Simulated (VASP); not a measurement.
# Ga15H2N16 (a cell with a defect) in VASP: further runs, part 2 of 2

VASP 6.6.1. Earlier steps stand in the parts before.

## (3) Single point, PBE, collinear spin

Input file INCAR:

```
PREC = Accurate
ENCUT = 520
EDIFF = 1E-7
ISMEAR = 0
SIGMA = 0.01
LREAL = Auto
LASPH = True
NELM = 150
ALGO = Normal
ISIF = 2
LWAVE = False
LCHARG = True
ISPIN = 2
MAGMOM = 0 0 0 0 0 0 0 0 0 0 0 0 0 0 0 0.01 0.02 0.08 0 0 0.04 0.01 0.01 0.02 0.02 0.06 0.6 0.58 0.05 0.06 0.01 0 0
LORBIT = 11
NUPDOWN = 2.0
GGA = PE
LELF = True
LVHAR = True
NELECT = 276.0
NBANDS = 164
```

Input file KPOINTS:

```
Automatic mesh
0
Gamma
  1 1 1
  0.25 0.25 0.25
```

Input file POSCAR:

```
Ga15H2N16
1.0
    6.4372426900      0.0000000029      0.0000000000
   -3.2186213475      5.5748156986      0.0000000000
    0.0000000000      0.0000000000     10.4870679900
Ga N H
15 16 2
Direct
    0.3320274009      0.1626210340      0.2458789715
    0.1679211454      0.3404110630      0.5016756116
    0.3255482549      0.1613100508      0.7506708992
    0.1640572545      0.3335004503      1.0000712947
    0.3331068537      0.6626029404      0.2493540634
    0.1731658001      0.8380268708      0.5018282414
    0.3323591702      0.6639140403      0.7517076544
    0.1646779221      0.8312560350      0.9993446038
    0.8331720778      0.1618742114      0.2461451422
    0.8355471068      0.1606851511      0.7514797973
    0.6640768456      0.3315458851      0.9986678815
    0.8319465243      0.6580984306      0.2459874171
    0.6597720883      0.8304555543      0.5025685642
    0.8361306271      0.6700090498      0.7498485849
    0.6631606494      0.8303891271      0.9997462070
    0.3233274595      0.1683331009      0.4349508022
    0.1663280193      0.3303699494      0.1883068387
    0.3298310046      0.1650594995      0.9397516715
    0.1655723140      0.3322093920      0.6887860906
    0.3325264965      0.6688648771      0.4385285403
    0.1664215319      0.8290360526      0.1885156784
    0.3311320229      0.6652485735      0.9392275464
    0.1668179265      0.8315246275      0.6891549904
    0.8407083980      0.1625216717      0.4360366000
    0.6651236180      0.3271803717      0.1881728362
    0.8310101333      0.1638098101      0.9398787946
    0.6648129251      0.3301636602      0.7098415527
    0.8520882603      0.7041030473      0.4312162249
    0.6657947362      0.8283534828      0.1889303923
    0.8318419951      0.6656946113      0.9390975547
    0.6644382996      0.8303307112      0.6891379490
    0.4985772207      0.2725525221      0.4647439443
    0.7596470719      0.2543978321      0.4695725206
```

Potentials or basis: VASP PAW PBE potentials, release 64 (Ga_d, N, H).

Command:

```console
cat potpaw_PBE.64/Ga_d/POTCAR potpaw_PBE.64/N/POTCAR potpaw_PBE.64/H/POTCAR > POTCAR
mpirun -np 1 vasp_std > vasp.out
```

OUTCAR:

```text
PREC = Accurate
   ENCUT = 520
   EDIFF = 1E-7
   ISMEAR = 0
   LREAL = Auto
   LASPH = True
   NELM = 150
   ISIF = 2
   ISPIN = 2
   LORBIT = 11
   NUPDOWN = 2.0
   GGA = PE
   NELECT = 276.0

 ion  position               nearest neighbor table
   1  0.332  0.163  0.246-  25 1.95  17 1.95  21 1.95  16 1.98
   2  0.168  0.340  0.502-  20 1.95  24 1.95  16 1.96  19 1.96
   3  0.326  0.161  0.751-  27 1.94  23 1.95  19 1.96  18 1.98
   4  0.164  0.334  0.000-  22 1.96  26 1.96  18 1.97  17 1.97
   5  0.333  0.663  0.249-  17 1.96  29 1.96  21 1.96  20 1.98
   6  0.173  0.838  0.502-  28 1.94  20 1.95  23 1.96  16 1.97
[... 18 lines left out ...]
  25  0.665  0.327  0.188-  12 1.94   1 1.95   9 1.96  11 1.99
  26  0.831  0.164  0.940-   4 1.96  15 1.96  11 1.96  10 1.98
  27  0.665  0.330  0.710-   3 1.94  14 1.94  10 1.95
  28  0.852  0.704  0.431-  13 1.94   6 1.94  12 1.96
  29  0.666  0.828  0.189-   9 1.95   5 1.96  12 1.97  15 1.98
  30  0.832  0.666  0.939-   8 1.96  15 1.96  11 1.96  14 1.98
  31  0.664  0.830  0.689-  10 1.95  13 1.96  14 1.96   7 1.96
  32  0.499  0.273  0.465-  16 1.03
  33  0.760  0.254  0.470-  24 1.03

[... 2099 lines left out ...]

 VOLUME and BASIS-vectors are now :
 -----------------------------------------------------------------------------
  energy-cutoff  :      520.00
  volume of cell :      376.34
      direct lattice vectors                 reciprocal lattice vectors
     6.437242690  0.000000003  0.000000000     0.155346015  0.089689064  0.000000000
    -3.218621348  5.574815699  0.000000000    -0.000000000  0.179378127  0.000000000
     0.000000000  0.000000000 10.487067990     0.000000000  0.000000000  0.095355537

 POSITION                                       TOTAL-FORCE (eV/Angst)
 -----------------------------------------------------------------------------------
      1.61393      0.90658      2.57855        -0.048076      0.040610     -0.077522
     -0.01471      1.89773      5.26111        -0.047500     -0.014198      0.037155
      1.57644      0.89927      7.87234        -0.024296      0.072995      0.053201
     -0.01734      1.85920      0.00075         0.103249     -0.025481     -0.009731
      0.01162      3.69389      2.61499        -0.047779      0.037973     -0.026905
     -1.58258      4.67185      5.26271         0.066796     -0.119974      0.077053
[... 25 lines left out ...]
      2.33222      1.51943      4.87380         0.013823     -0.100961      0.049883
      4.07122      1.41822      4.92444        -0.077979      0.076778      0.002005
 -----------------------------------------------------------------------------------
    total drift:                                0.004123      0.006931      0.002980

  FREE ENERGIE OF THE ION-ELECTRON SYSTEM (eV)
  ---------------------------------------------------
  free  energy   TOTEN  =      -204.1482731292 eV

  energy  without entropy=     -204.1482731292  energy(sigma->0) =     -204.14827313

 total charge

# of ion       s       p       d       tot
------------------------------------------
    1        0.788   0.859  10.160  11.807
    2        0.787   0.873  10.164  11.825
    3        0.791   0.871  10.162  11.824
    4        0.788   0.856  10.161  11.805
    5        0.786   0.852  10.159  11.797
    6        0.785   0.868  10.159  11.812
[... 25 lines left out ...]
   32        0.625   0.083   0.000   0.708
   33        0.630   0.085   0.000   0.715
--------------------------------------------------
tot         32.882  52.649 152.404 237.936

 magnetization (x)

# of ion       s       p       d       tot
------------------------------------------
    1       -0.001   0.000   0.002   0.001
    2       -0.001  -0.001   0.001  -0.001
    3       -0.005  -0.007   0.011  -0.001
    4       -0.001   0.002   0.003   0.004
    5       -0.001  -0.001   0.002  -0.000
    6       -0.004  -0.007   0.010  -0.002
[... 25 lines left out ...]
   32        0.001   0.001   0.000   0.002
   33        0.001   0.001   0.000   0.002
--------------------------------------------------
tot          0.011   1.299   0.083   1.393
```

Run time: 42 min. Hardware: 1 thread of Oxide Virtual Turin-like, shared host; peak memory 0.83 GiB.

What came out:

```
Free energy                                           : -204.1483 eV
Largest force                                         : 0.157 eV/Å
Net moment                                            : 2.00 μB per cell
Site moments                                          : Ga +0.00, -0.00, +0.01 (each value once); N +0.03, +0.01, +0.06, +0.00, +0.04, +0.02, +0.50, +0.49, +0.05 (each value once); H +0.00 μB
Valence electrons inside the program's atomic spheres : Ga 11.81, 11.82, 11.80, 11.79 (each value once); N 3.81, 3.71, 3.70, 3.72, 3.62 (each value once); H 0.71
```

Forces on the atoms (eV/Å):
```
Ga  -0.048  0.041 -0.078
Ga  -0.048 -0.014  0.037
Ga  -0.024  0.073  0.053
Ga   0.103 -0.025 -0.010
Ga  -0.048  0.038 -0.027
Ga   0.067 -0.120  0.077
Ga  -0.038  0.031  0.010
Ga   0.037 -0.005  0.005
Ga  -0.040  0.044  0.029
Ga  -0.058  0.031 -0.074
Ga   0.018 -0.018 -0.029
Ga  -0.083  0.049 -0.022
Ga   0.025  0.054 -0.002
Ga  -0.085 -0.006 -0.011
Ga   0.049 -0.044 -0.014
N    0.048  0.026  0.041
N   -0.036  0.005  0.010
N   -0.005 -0.016  0.005
N    0.010 -0.003  0.020
N    0.029  0.039 -0.005
N    0.005  0.006  0.008
N    0.008 -0.008 -0.011
N    0.021 -0.017 -0.089
N    0.055 -0.076 -0.054
N   -0.012 -0.001  0.035
N    0.010  0.006  0.027
N    0.059  0.000 -0.020
N    0.033 -0.033  0.013
N    0.000 -0.014 -0.008
N   -0.012 -0.015  0.015
N    0.022  0.000  0.014
H    0.014 -0.101  0.050
H   -0.078  0.077  0.002
```

Caveat: the k points lie up to 0.56 Å⁻¹ apart; the cell carries a net charge on a neutralising background, which shifts energy and pressure; the total moment is fixed, so each spin has its own Fermi level and the state may be an excited one.
